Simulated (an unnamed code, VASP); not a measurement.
**Two plane-wave programs on TaC**

The input INCAR:

```
PREC = Accurate
ENCUT = 600
EDIFF = 1E-6
ISMEAR = -1
SIGMA = 0.05
LREAL = F
LASPH = T
NELM = 120
ALGO = Normal
ISIF = 2
LWAVE = F
LCHARG = T
GGA = PE
LELF = T
LVHAR = T
NBANDS = 14
GGA_COMPAT = F
```

File KPOINTS:

```
Automatic mesh
0
Gamma
  10 10 10
```

Contents of POSCAR:

```
TaC
1.0
    0.0000000000      2.2665993042      2.2665993042
    2.2665993042      0.0000000000      2.2665993042
    2.2665993042      2.2665993042      0.0000000000
Ta C
1 1
Direct
    0.0000000000      0.0000000000      0.0000000000
    0.5000000000      0.5000000000      0.5000000000
```

input.yaml

```yaml
crystal:
  lattice:
    - [0.0, 2.2665993042, 2.2665993042]
    - [2.2665993042, 0.0, 2.2665993042]
    - [2.2665993042, 2.2665993042, 0.0]
  atoms:
    - { symbol: Ta, position: [0.0, 0.0, 0.0] }
    - { symbol: C, position: [0.5, 0.5, 0.5] }
hamiltonian:
  xc: pbe
  pseudopotentials: { kind: paw }
kpoints:
  mp_grid: { grid: [10, 10, 10] }
scf:
  occupations: { method: fermi_dirac, width: 0.05 }
output:
  forces: true
  stress: true
  eigenvalues: true
```

Alike in both runs: task single point; functional PBE; k mesh 10 × 10 × 10; occupations fermi-dirac, width 0.05 eV; no spin polarisation.

```csv
,VASP,unnamed code
version,VASP 6.6.1,unnamed code
potentials or method,"VASP PAW PBE potentials, release 64 (Ta_pv, C)",unnamed-code PAW
plane-wave cutoff (eV),600,420
valence electrons in the cell,15,17
```

|  | VASP | unnamed code | unnamed code less VASP |
| --- | --- | --- | --- |
| gap on the k mesh at the Fermi level (eV) | none | none | - |
| pressure (GPa) | -11.1 | -11.6 | -0.45 |

A gap of «none» marks a metal or a gap that the smearing closes. VASP's potentials hold 15 valence electrons a cell and the unnamed code's 17, so a difference there can come from the potentials and not from the codes.

Spin-orbit coupling is off throughout.

How long it took:

|  | VASP | unnamed code |
| --- | --- | --- |
| wall time | not given | 0.88 s |
| run on | 1 core | 1 thread |
| processor | Intel Xeon Platinum 8375C (Ice Lake) | Intel Xeon at 2.3 GHz |
| launch command | `mpirun -np 1 vasp_std > vasp.out` | `dft run input.yaml --threads 1 --pin off --max-ram 3584MiB --backend cpu --events-out ev --progress --plain --runs-dir out` |

Each run was timed once on a host shared with other jobs, which can slow it. A run may also have computed things that aren't shown. The unnamed code was a development build.
